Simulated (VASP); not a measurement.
# ZrSe6 (P6/mmm) in VASP: further runs

ZrSe6 is run at these levels: PBE; tasks: single point.

All numbers are computed with VASP 6.6.1; they aren't measurements. Logs are shortened: lines on timing, memory, paths and dates and some standing lists are left out, and cuts for length are marked.

## (1) The cell of the first run

Symmetry: P6/mmm, No. 191, hexagonal system. Conventional cell: a = 8.528 Å, b = 8.528 Å, c = 3.475 Å, α = 90.00°, β = 90.00°, γ = 120.00°. Within 4.0 Å of Zr (site symmetry 6/mmm) lie 12 Se at 3.03 Å and 2 Zr at 3.48 Å. Within 3.3 Å of Se (site symmetry m2m) lie 2 Se at 2.48 Å and 2 Zr at 3.03 Å.

The cell was generated, and may not be a known phase.

## (2) Single point, PBE

Contents of INCAR:

```
  ALGO = Normal
  EDIFF = 1E-7
  ENCUT = 520
  GGA = PE
  ISIF = 2
  ISMEAR = 0
  LASPH = T
  LCHARG = F
  LREAL = F
  LWAVE = F
  NBANDS = 33
  NELM = 80
  PREC = Accurate
  SIGMA = 0.1
```

Contents of KPOINTS:

```
k-points
0
Gamma
  6 6 12
```

Contents of POSCAR:

```
ZrSe6
1.0
    8.5281379064      0.0000000000      0.0000000000
   -4.2640689532      7.3855840739      0.0000000000
    0.0000000000      0.0000000000      3.4754235137
Zr Se
1 6
Direct
    0.0000000000      0.0000000000      0.0000000000
    0.2911109601      0.0000000000      0.5000000000
    0.7088890399      0.0000000000      0.5000000000
    0.0000000000      0.2911109601      0.5000000000
    0.0000000000      0.7088890399      0.5000000000
    0.7088890399      0.7088890399      0.5000000000
    0.2911109601      0.2911109601      0.5000000000
```

Potentials or basis: VASP PAW PBE potentials, release 64 (Zr_sv, Se).

Run with:

```console
$ cat potpaw_PBE.64/Zr_sv/POTCAR potpaw_PBE.64/Se/POTCAR > POTCAR
$ mpirun -np 1 vasp_std > vasp.out
```

OUTCAR:

```text
EDIFF = 1E-7
   ENCUT = 520
   GGA = PE
   ISIF = 2
   ISMEAR = 0
   LASPH = T
   LREAL = F
   NELM = 80
   PREC = Accurate

 ion  position               nearest neighbor table
   1  0.000  0.000  0.000-   4 3.03   5 3.03   6 3.03   7 3.03   4 3.03   5 3.03   6 3.03   7 3.03
                             2 3.03   3 3.03   2 3.03   3 3.03
   2  0.291  0.000  0.500-   5 2.48   7 2.48   1 3.03   1 3.03
   3  0.709  0.000  0.500-   4 2.48   6 2.48   1 3.03   1 3.03
   4  0.000  0.291  0.500-   3 2.48   7 2.48   1 3.03   1 3.03
   5  0.000  0.709  0.500-   2 2.48   6 2.48   1 3.03   1 3.03
   6  0.709  0.709  0.500-   3 2.48   5 2.48   1 3.03   1 3.03
   7  0.291  0.291  0.500-   2 2.48   4 2.48   1 3.03   1 3.03

  LATTYP: Found a hexagonal cell.
 ALAT       =     8.5281379064
 C/A-ratio  =     0.4075243097

  Lattice vectors:

 A1 = (   8.5281379064,   0.0000000000,   0.0000000000)
 A2 = (  -4.2640689532,   7.3855840739,   0.0000000000)
 A3 = (   0.0000000000,   0.0000000000,   3.4754235137)

Analysis of symmetry for initial positions (statically):
=====================================================================
 Subroutine PRICEL returns:
 Original cell was already a primitive cell.

 Routine SETGRP: Setting up the symmetry group for a
 hexagonal supercell.

 Subroutine GETGRP returns: Found 24 space group operations
 (whereof 24 operations were pure point group operations)
 out of a pool of 24 trial point group operations.

The static configuration has the point symmetry D_6h.

Analysis of symmetry for dynamics (positions and initial velocities):
=====================================================================
 Subroutine PRICEL returns:
 Original cell was already a primitive cell.

 Routine SETGRP: Setting up the symmetry group for a
 hexagonal supercell.

 Subroutine GETGRP returns: Found 24 space group operations
 (whereof 24 operations were pure point group operations)
 out of a pool of 24 trial point group operations.

The dynamic configuration has the point symmetry D_6h.

 Subroutine INISYM returns: Found 24 space group operations
 (whereof 24 operations are pure point group operations),
 and found     1 'primitive' translations

----------------------------------------------------------------------------------------

                                     Primitive cell

  volume of cell :     218.9005

  direct lattice vectors                    reciprocal lattice vectors
     8.528137906  0.000000000  0.000000000     0.117258892  0.067699453  0.000000000
    -4.264068953  7.385584074  0.000000000     0.000000000  0.135398905  0.000000000
     0.000000000  0.000000000  3.475423514     0.000000000  0.000000000  0.287734717

  length of vectors
     8.528137906  8.528137906  3.475423514     0.135398905  0.135398905  0.287734717

  position of ions in fractional coordinates (direct lattice)
     0.000000000  0.000000000  0.000000000
     0.291110960  0.000000000  0.500000000
     0.708889040  0.000000000  0.500000000
     1.000000000  0.291110960  0.500000000
     1.000000000  0.708889040  0.500000000
     0.708889040  0.708889040  0.500000000
     0.291110960  0.291110960  0.500000000

  ion indices of the primitive-cell ions
   primitive index   ion index
                 1           1
                 2           2
                 3           3
                 4           4
                 5           5
                 6           6
                 7           7

----------------------------------------------------------------------------------------

 KPOINTS: k-points

Automatic generation of k-mesh.
 Grid dimensions read from file:
 generate k-points for:    6    6   12

 Generating k-lattice:

  Cartesian coordinates                     Fractional coordinates (reciprocal lattice)
     0.019543149  0.011283242  0.000000000     0.166666667  0.000000000  0.000000000
     0.000000000  0.022566484  0.000000000     0.000000000  0.166666667  0.000000000
     0.000000000  0.000000000  0.023977893     0.000000000  0.000000000  0.083333333

  Length of vectors
     0.022566484  0.022566484  0.023977893

  Shift w.r.t. Gamma in fractional coordinates (k-lattice)
     0.000000000  0.000000000  0.000000000

 Subroutine IBZKPT returns following result:
 ===========================================

 Found     49 irreducible k-points:

 Following reciprocal coordinates:
            Coordinates               Weight
  0.000000  0.000000  0.000000      1.000000
  0.166667  0.000000  0.000000      6.000000
  0.333333 -0.000000  0.000000      6.000000
  0.500000 -0.000000  0.000000      3.000000
  0.166667  0.166667  0.000000      6.000000
  0.333333  0.166667  0.000000     12.000000
[... 16 lines left out ...]
  0.166667  0.000000  0.250000     12.000000
  0.333333 -0.000000  0.250000     12.000000
 [... further k-points ...]
   k-points           NKPTS =     49   k-points in BZ     NKDIM =     49   number of bands    NBANDS=     33
   number of dos      NEDOS =    301   number of ions     NIONS =      7
   total plane-waves  NPLWV = 114688
   dimension x,y,z NGX =    64 NGY =   64 NGZ =   28
   dimension x,y,z NGXF=   128 NGYF=  128 NGZF=   56
   ions per type =               1   6
   NGX,Y,Z   is equivalent  to a cutoff of  12.48, 12.48, 13.39 a.u.
   NGXF,Y,Z  is equivalent  to a cutoff of  24.95, 24.95, 26.79 a.u.
 SYSTEM =  unknown system
   PREC   = accura    normal or accurate (medium, high low for compatibility)
   ISTART =      0    job   : 0-new  1-cont  2-samecut
   ICHARG =      2    charge: 1-file 2-atom 10-const
   ISPIN  =      1    spin polarized calculation?
   LNONCOLLINEAR =      F non collinear calculations
   LSORBIT =      F    spin-orbit coupling
   LASPH  =      T    aspherical Exc in radial PAW
   ENCUT  =  520.0 eV  38.22 Ry    6.18 a.u.  15.86 15.86  6.46*2*pi/ulx,y,z
   NELM   =     80;   NELMIN=  2; NELMDL= -5     # of ELM steps
   EDIFF  = 0.1E-06   stopping-criterion for ELM
   LREAL  =      F    real-space projection
   EDIFFG = 0.1E-05   stopping-criterion for IOM
   NSW    =      0    number of steps for IOM
   IBRION =     -1    ionic relax: 0-MD 1-quasi-New 2-CG
   NFREE  =      0    steps in history (QN), initial steepest desc. (CG)
   ISIF   =      2    stress and relaxation
   ISYM   =      2    0-nonsym 1-usesym 2-fastsym
   POTIM  = 0.5000    time-step for ionic-motion
   TEBEG  =    0.0;   TEEND  =   0.0 temperature during run
   PSTRESS=    0.0 pullay stress
   NELECT =      48.0000    total number of electrons
   NUPDOWN=      -1.0000    fix difference up-down
   EMIN   =  10.00;   EMAX   =-10.00  energy-range for DOS
   EFERMI =   0.00;   METHOD = LEGACY
   ISMEAR =     0;   SIGMA  =   0.10  broadening in eV -4-tet -1-fermi 0-gaus
   EFERMI_NEDOS =   21; number of points for ismear=-14 and -15
   IALGO  =     38    algorithm
   IMIX   =      4    mixing-type and parameters
     AMIX     =   0.40;   BMIX     =  1.00
     AMIX_MAG =   1.60;   BMIX_MAG =  1.00
  volume/ion in A,a.u.               =      31.27       211.03
  Fermi-wavevector in a.u.,A,eV,Ry     =   0.987203  1.865542 13.259817  0.974569
  Thomas-Fermi vector in A             =   2.118639
   LORBIT       =      0    0 simple, 1 ext, 2 COOP (PROOUT), +10 PAW based schemes
   GGA     = PE    functional components
   LHFCALC =     F    Hartree Fock is set to
   AEXX    =    0.0000 exact exchange contribution
   IVDW    =     0    specifies the selected vdW correction
   LEPSILON=     F    determine dielectric tensor
   LRPA    =     F    only Hartree local field effects (RPA)
 non-spin polarized calculation
 Gauss-broadening in eV      SIGMA  =   0.10
  energy-cutoff  :      520.00
  volume of cell :      218.90
 maximum number of plane-waves:      5928
 NGX is ok and might be reduce to    64

 number of electron      48.0000001 magnetization

 Free energy of the ion-electron system (eV)
  ---------------------------------------------------
  ext. energy  EPLUGINS =         0.00000000
  ---------------------------------------------------
  free energy    TOTEN  =       -29.71123900 eV

  energy without entropy =      -29.69419211  energy(sigma->0) =      -29.70271556

 E-fermi :   2.9719     XC(G=0):  -8.1041

 val. band max:        2.9623172215   @ k =   0.3333   0.3333   0.1667
 cond. band min:       2.9732147318   @ k =   0.3333   0.1667   0.0000
 fundamental gap:      0.0108975104
 Fermi energy:         2.9718780409

 k-point     1 :       0.0000    0.0000    0.0000
  band No.  band energies     occupation
      1     -47.0834      2.00000
      2     -25.1028      2.00000
      3     -25.1028      2.00000
      4     -24.9418      2.00000
      5     -13.0619      2.00000
      6     -12.0030      2.00000
[... 25 lines left out ...]
     32       5.3481      0.00000
     33       5.3481      0.00000

 k-point     2 :       0.1667    0.0000    0.0000
  band No.  band energies     occupation
      1     -47.0834      2.00000
      2     -25.1028      2.00000
      3     -25.1028      2.00000
      4     -24.9418      2.00000
      5     -13.0466      2.00000
      6     -12.0353      2.00000
[... 25 lines left out ...]
     32       5.3396      0.00000
     33       5.4893      0.00000
[... 754 lines left out ...]
     32       5.3969      0.00000
     33       6.5274      0.00000

 k-point    24 :       0.3333   -0.0000    0.2500
  band No.  band energies     occupation
      1     -47.0748      2.00000
      2     -25.0839      2.00000
      3     -25.0838      2.00000
      4     -25.0708      2.00000
      5     -12.7114      2.00000
      6     -11.9198      2.00000
[... 25 lines left out ...]
     32       5.5920      0.00000
     33       6.2734      0.00000

 [... further k-points ...]

------------------------ aborting loop because EDIFF is reached ----------------------------------------

  FORCE on cell =-STRESS in cart. coord.  units (eV):
  Direction    XX          YY          ZZ          XY          YZ          ZX
  --------------------------------------------------------------------------------------
  -------------------------------------------------------------------------------------
  Total        0.1237303      0.1237303      0.0364325      0.0000000      0.0000000      0.0000000
  in kB        0.9056069      0.9056069      0.2666572      0.0000000      0.0000000      0.0000000
  external PRESSURE =       0.6926236 kB  Pullay stress =       0.0000000 kB

 VOLUME and BASIS-vectors are now :
 -----------------------------------------------------------------------------
  energy-cutoff  :      520.00
  volume of cell :      218.90
      direct lattice vectors                 reciprocal lattice vectors
     8.528137906  0.000000000  0.000000000     0.117258892  0.067699453  0.000000000
    -4.264068953  7.385584074  0.000000000     0.000000000  0.135398905  0.000000000
     0.000000000  0.000000000  3.475423514     0.000000000  0.000000000  0.287734717

 POSITION                                       TOTAL-FORCE (eV/Angst)
 -----------------------------------------------------------------------------------
      0.00000      0.00000      0.00000         0.000000      0.000000      0.000000
      2.48263      0.00000      1.73771         0.014870      0.000000      0.000000
      6.04550      0.00000      1.73771        -0.014870      0.000000     -0.000000
     -1.24132      2.15002      1.73771        -0.007435      0.012877      0.000000
     -3.02275      5.23556      1.73771         0.007435     -0.012877     -0.000000
      3.02275      5.23556      1.73771        -0.007435     -0.012877      0.000000
      1.24132      2.15002      1.73771         0.007435      0.012877     -0.000000
 -----------------------------------------------------------------------------------
    total drift:                               -0.000000      0.000000      0.000000

  FREE ENERGIE OF THE ION-ELECTRON SYSTEM (eV)
  ---------------------------------------------------
  free  energy   TOTEN  =       -29.7112390016 eV

  energy  without entropy=      -29.6941921139  energy(sigma->0) =      -29.70271556
```

Run time: 4.4 min. Hardware: 1 thread of Intel Xeon 6975P-C (Granite Rapids), shared host; peak memory 0.5 GiB.

Results:

```
Free energy            : -29.7112 eV
Pressure               : 0.1 GPa
Largest force          : 0.015 eV/Å
Band gap on the k mesh : zero (bands 24 and 25 overlap by 0.22 eV)
```

Forces in eV/Å, atoms in the order of the input:
```
Zr   0.000  0.000  0.000
Se   0.015  0.000  0.000
Se  -0.015  0.000  0.000
Se  -0.007  0.013  0.000
Se   0.007 -0.013  0.000
Se  -0.007 -0.013  0.000
Se   0.007  0.013  0.000
```

Caveat: this functional lacks dispersion, which binds layers or chains, so the pressure and a relaxed spacing across them are unreliable.

(Continued in part 2 of 2.)
